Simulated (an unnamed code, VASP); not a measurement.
Two plane-wave programs on Si

The input INCAR:

```
SYSTEM = Si
PREC     = Accurate       ! precision mode
ENCUT    = 600            ! plane-wave cutoff, eV
EDIFF    = 1E-6           ! SCF threshold, eV
ISMEAR   = 0              ! smearing method
SIGMA    = 0.1            ! smearing width, eV
LREAL    = .False.        ! projectors in reciprocal space
LASPH    = .True.         ! aspherical terms in the spheres
NELM     = 100            ! most SCF steps
ALGO     = Normal         ! electronic algorithm
ISIF     = 3              ! what is computed and relaxed
LWAVE    = .False.        ! write WAVECAR
LCHARG   = .False.        ! write CHGCAR
GGA      = PE             ! functional
IBRION   = 2              ! ionic algorithm
NSW      = 90             ! ionic steps
EDIFFG   = -0.04          ! ionic threshold
```

The input KPOINTS:

```
Automatic mesh
0
Gamma
  4 4 4
  0 0 0
```

File POSCAR:

```
Si
1.0
   -3.6252448200      3.6252448200      3.6252448200
    3.6252448200     -3.6252448200      3.6252448200
    3.6252448200      3.6252448200     -3.6252448200
Si
12
Direct
    0.1250000000      0.7500000000      0.8750000000
    0.7500000000      0.3750000000      0.6250000000
    0.6250000000      0.3750000000      0.2500000000
    0.7500000000      0.8750000000      0.1250000000
    0.1250000000      0.8750000000      0.2500000000
    0.2500000000      0.1250000000      0.8750000000
    0.8750000000      0.1250000000      0.7500000000
    0.3750000000      0.6250000000      0.7500000000
    0.3750000000      0.2500000000      0.6250000000
    0.8750000000      0.2500000000      0.1250000000
    0.2500000000      0.6250000000      0.3750000000
    0.6250000000      0.7500000000      0.3750000000
```

Input for the unnamed code:

```yaml
crystal:
  lattice:
    - [-3.62524482, 3.62524482, 3.62524482]
    - [3.62524482, -3.62524482, 3.62524482]
    - [3.62524482, 3.62524482, -3.62524482]
  atoms:
    - { symbol: Si, position: [0.125, 0.75, 0.875] }
    - { symbol: Si, position: [0.75, 0.375, 0.625] }
    - { symbol: Si, position: [0.625, 0.375, 0.25] }
    - { symbol: Si, position: [0.75, 0.875, 0.125] }
    - { symbol: Si, position: [0.125, 0.875, 0.25] }
    - { symbol: Si, position: [0.25, 0.125, 0.875] }
    - { symbol: Si, position: [0.875, 0.125, 0.75] }
    - { symbol: Si, position: [0.375, 0.625, 0.75] }
    - { symbol: Si, position: [0.375, 0.25, 0.625] }
    - { symbol: Si, position: [0.875, 0.25, 0.125] }
    - { symbol: Si, position: [0.25, 0.625, 0.375] }
    - { symbol: Si, position: [0.625, 0.75, 0.375] }
basis:
  ecutwfc: 420
kpoints:
  mp_grid: { grid: [4, 4, 4] }
hamiltonian:
  xc: pbe
scf:
  occupations: { method: gaussian, width: 0.1 }
  lower_state_search: "off"
output:
  forces: true
  stress: true
  eigenvalues: true
relax:
  adjacent_minimum: "off"
  f_tol: 0.04
  max_steps: 70
  cell: { stress_tol: 0.4 }
```

Alike in both runs: task relaxation of cell and atoms; functional PBE; k mesh 4 × 4 × 4; occupations gaussian, width 0.1 eV; no spin polarisation.

|  | VASP | unnamed code |
| --- | --- | --- |
| version | VASP 6.6.1 | unnamed code |
| potentials or method | VASP PAW PBE potentials, release 64 (Si), cutoff 600 eV | scalar-relativistic, plane waves, PAW |
| valence electrons in the cell | 48 | 48 |

The unnamed code gave:

- gap on the k mesh at the Fermi level, each at its own relaxed structure (eV): 0.38
- relaxed volume (Å³/atom): 19.58
- relaxed cell length with the largest relative difference (Å): 6.733

Q: Which values does VASP return?

A: gap on the k mesh at the Fermi level, each at its own relaxed structure (eV): 0.39; relaxed volume (Å³/atom): 19.63; relaxed cell length with the largest relative difference (Å): 6.739.

Noted on VASP's run: the volume moved by over 15 %.

Time and hardware:

|  | unnamed code | VASP |
| --- | --- | --- |
| wall time | 16 s | not given |
| run on | 1 thread | 1 core |
| processor | Arm Neoverse V2 | Intel Xeon Platinum 8259CL (Skylake/Cascade Lake) |
| launch command | `dft run input.yaml --threads 1 --pin off --max-ram 2560MiB --backend cpu --events-out ev --progress --plain --runs-dir out` | `mpirun -np 1 vasp_std > vasp.out` |

Each time is that of a single run on a host shared with other jobs, which can slow it. The unnamed code's time covers its whole relaxation, of 5 steps. The unnamed code was a development build.
